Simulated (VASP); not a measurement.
# Tc (P6_3/mmc) in VASP: single point with PBEsol

Aim: the single point of Tc with PBEsol.

All numbers are computed with VASP 6.6.1; they aren't measurements. Logs are shortened: lines on timing, memory, paths and dates and some standing lists are left out, and cuts for length are marked.

## Step 1: The cell of the first run

The structure is hexagonal, space group P6_3/mmc (No. 194). Conventional cell: a = 2.761 Å, b = 2.761 Å, c = 4.411 Å, α = 90.00°, β = 90.00°, γ = 120.00°. Within 3.6 Å of Tc (site symmetry -6m2) lie 12 Tc at 2.72 to 2.76 Å.

## Step 2: Single point, PBEsol (14.56 Å³/atom)

INCAR reads:

```
SYSTEM = Tc
PREC = Accurate
ENCUT = 560
EDIFF = 1E-6
ISMEAR = 0
SIGMA = 0.05
LREAL = .False.
LASPH = .True.
NELM = 120
ALGO = Normal
ISIF = 2
LWAVE = .False.
LCHARG = .True.
GGA = PS
LELF = .True.
LVHAR = .True.
NBANDS = 22
GGA_COMPAT = .False.
```

KPOINTS reads:

```
Automatic mesh
0
Gamma
  18 18 10
  0 0 0
```

POSCAR reads:

```
Tc
1.0
    2.7607311153      0.0000000000      0.0000000000
   -1.3803655576      2.3908632788      0.0000000000
    0.0000000000      0.0000000000      4.4109339346
Tc
2
Direct
    0.3333333333      0.6666666667      0.2500000000
    0.6666666667      0.3333333333      0.7500000000
```

Potentials or basis: VASP PAW PBE potentials, release 64 (Tc_sv).

Command:

```console
$ cat potpaw_PBE.64/Tc_sv/POTCAR > POTCAR
$ mpirun -np 1 vasp_std > vasp.out
```

OUTCAR:

```text
SYSTEM = Tc
   PREC = Accurate
   ENCUT = 560
   EDIFF = 1E-6
   ISMEAR = 0
   LREAL = .False.
   LASPH = .True.
   NELM = 120
   ISIF = 2
   GGA = PS

 ion  position               nearest neighbor table
   1  0.333  0.667  0.250-   2 2.72   2 2.72   2 2.72   2 2.72   2 2.72   2 2.72
   2  0.667  0.333  0.750-   1 2.72   1 2.72   1 2.72   1 2.72   1 2.72   1 2.72

  LATTYP: Found a hexagonal cell.
 ALAT       =     2.7607311153
 C/A-ratio  =     1.5977412324

  Lattice vectors:

 A1 = (   2.7607311153,   0.0000000000,   0.0000000000)
 A2 = (  -1.3803655576,   2.3908632788,   0.0000000000)
 A3 = (   0.0000000000,   0.0000000000,   4.4109339346)

Analysis of symmetry for initial positions (statically):
=====================================================================
 Subroutine PRICEL returns:
 Original cell was already a primitive cell.

 Routine SETGRP: Setting up the symmetry group for a
 hexagonal supercell.

 Subroutine GETGRP returns: Found 24 space group operations
 (whereof 12 operations were pure point group operations)
 out of a pool of 24 trial point group operations.

The static configuration has the point symmetry D_3d.
 The point group associated with its full space group is D_6h.

Analysis of symmetry for dynamics (positions and initial velocities):
=====================================================================
 Subroutine PRICEL returns:
 Original cell was already a primitive cell.

 Routine SETGRP: Setting up the symmetry group for a
 hexagonal supercell.

 Subroutine GETGRP returns: Found 24 space group operations
 (whereof 12 operations were pure point group operations)
 out of a pool of 24 trial point group operations.

The dynamic configuration has the point symmetry D_3d.
 The point group associated with its full space group is D_6h.

 Subroutine INISYM returns: Found 24 space group operations
 (whereof 12 operations are pure point group operations),
 and found     1 'primitive' translations

----------------------------------------------------------------------------------------

                                     Primitive cell

  volume of cell :      29.1145

  direct lattice vectors                    reciprocal lattice vectors
     2.760731115  0.000000000  0.000000000     0.362222889  0.209129482  0.000000000
    -1.380365558  2.390863279  0.000000000     0.000000000  0.418258965  0.000000000
     0.000000000  0.000000000  4.410933935     0.000000000  0.000000000  0.226709358

  length of vectors
[... 80 lines left out ...]
   ENCUT  =  560.0 eV  41.16 Ry    6.42 a.u.   5.33  5.33  8.51*2*pi/ulx,y,z
   NELM   =    120;   NELMIN=  2; NELMDL= -5     # of ELM steps
   EDIFF  = 0.1E-05   stopping-criterion for ELM
   LREAL  =      F    real-space projection
   EDIFFG = 0.1E-04   stopping-criterion for IOM
   NSW    =      0    number of steps for IOM
   IBRION =     -1    ionic relax: 0-MD 1-quasi-New 2-CG
   NFREE  =      0    steps in history (QN), initial steepest desc. (CG)
   ISIF   =      2    stress and relaxation
   ISYM   =      2    0-nonsym 1-usesym 2-fastsym
   POTIM  = 0.5000    time-step for ionic-motion
   TEBEG  =    0.0;   TEEND  =   0.0 temperature during run
   PSTRESS=    0.0 pullay stress
   NELECT =      30.0000    total number of electrons
   NUPDOWN=      -1.0000    fix difference up-down
   EMIN   =  10.00;   EMAX   =-10.00  energy-range for DOS
   EFERMI =   0.00;   METHOD = LEGACY
   ISMEAR =     0;   SIGMA  =   0.05  broadening in eV -4-tet -1-fermi 0-gaus
   EFERMI_NEDOS =   21; number of points for ismear=-14 and -15
   IALGO  =     38    algorithm
   IMIX   =      4    mixing-type and parameters
     AMIX     =   0.40;   BMIX     =  1.00
     AMIX_MAG =   1.60;   BMIX_MAG =  1.00
  volume/ion in A,a.u.               =      14.56        98.24
  Fermi-wavevector in a.u.,A,eV,Ry     =   1.653530  3.124719 37.200531  2.734162
  Thomas-Fermi vector in A             =   2.741953
   LORBIT       =      0    0 simple, 1 ext, 2 COOP (PROOUT), +10 PAW based schemes
   GGA     = PS    functional components
   LHFCALC =     F    Hartree Fock is set to
   AEXX    =    0.0000 exact exchange contribution
   IVDW    =     0    specifies the selected vdW correction
   LEPSILON=     F    determine dielectric tensor
   LRPA    =     F    only Hartree local field effects (RPA)
 non-spin polarized calculation
 Gauss-broadening in eV      SIGMA  =   0.05
  energy-cutoff  :      560.00
  volume of cell :       29.11
 maximum number of plane-waves:       894
 NGX is ok and might be reduce to    24

 number of electron      30.0000000 magnetization

 Free energy of the ion-electron system (eV)
  ---------------------------------------------------
  ext. energy  EPLUGINS =         0.00000000
  ---------------------------------------------------
  free energy    TOTEN  =       -22.51562605 eV

  energy without entropy =      -22.51336422  energy(sigma->0) =      -22.51449514

 E-fermi :  14.3829     XC(G=0): -13.9739

 val. band max:       14.3817909408   @ k =   0.1111   0.1111   0.0000
 cond. band min:      14.3864391099   @ k =   0.3333   0.2778   0.5000
 fundamental gap:      0.0046481691
 Fermi energy:        14.3829166254

 k-point     1 :       0.0000    0.0000    0.0000
  band No.  band energies     occupation
      1     -52.3078      2.00000
      2     -52.0790      2.00000
      3     -24.9226      2.00000
      4     -23.8712      2.00000
      5     -23.8712      2.00000
      6     -23.6896      2.00000
[... 589 lines left out ...]
     21      25.7851      0.00000
     22      26.5101      0.00000

 [... further k-points ...]

------------------------ aborting loop because EDIFF is reached ----------------------------------------

  FORCE on cell =-STRESS in cart. coord.  units (eV):
  Direction    XX          YY          ZZ          XY          YZ          ZX
  --------------------------------------------------------------------------------------
  -------------------------------------------------------------------------------------
  Total       -2.2577083     -2.2577083     -2.2627391     -0.0000000     -0.0000000      0.0000000
  in kB     -124.2421661   -124.2421661   -124.5190083     -0.0000000     -0.0000000      0.0000000
  external PRESSURE =    -124.3344468 kB  Pullay stress =       0.0000000 kB

 VOLUME and BASIS-vectors are now :
 -----------------------------------------------------------------------------
  energy-cutoff  :      560.00
  volume of cell :       29.11
      direct lattice vectors                 reciprocal lattice vectors
     2.760731115  0.000000000  0.000000000     0.362222889  0.209129482  0.000000000
    -1.380365558  2.390863279  0.000000000     0.000000000  0.418258965  0.000000000
     0.000000000  0.000000000  4.410933935     0.000000000  0.000000000  0.226709358

 POSITION                                       TOTAL-FORCE (eV/Angst)
 -----------------------------------------------------------------------------------
     -0.00000      1.59391      1.10273         0.000000     -0.000000      0.000000
      1.38037      0.79695      3.30820        -0.000000      0.000000      0.000000
 -----------------------------------------------------------------------------------
    total drift:                               -0.000000      0.000000     -0.000000

  FREE ENERGIE OF THE ION-ELECTRON SYSTEM (eV)
  ---------------------------------------------------
  free  energy   TOTEN  =       -22.5156260536 eV

  energy  without entropy=      -22.5133642229  energy(sigma->0) =      -22.51449514
```

stdout:

```text
POSCAR found type information on POSCAR Tc
 POSCAR found :  1 types and       2 ions
 scaLAPACK will be used
 -----------------------------------------------------------------------------
|                                                                             |
|                                                                             |
|     You enforced a specific xc type in the INCAR file but a different       |
|     I HOPE YOU KNOW WHAT YOU ARE DOING!                                     |
|                                                                             |
 -----------------------------------------------------------------------------

 LDA part: xc-table for (Slater+PW92), standard interpolation
 POSCAR, INCAR and KPOINTS ok, starting setup
 FFT: planning ... GRIDC
 FFT: planning ... GRID_SOFT
 FFT: planning ... GRID
 WAVECAR not read
 entering main loop
```

It took 50 s on 1 thread of Intel Xeon 6975P-C (Granite Rapids), shared host; peak memory 0.24 GiB.

What came out:

```yaml
Free_energy: -22.5156 eV
Pressure: -12.4 GPa
Band_gap_on_the_k_mesh: zero (bands 15 and 16 overlap by 3.34 eV)
```

Caveat: the cell stands under tension; the PAW data sets were made with another functional, which shifts forces and pressure a little.
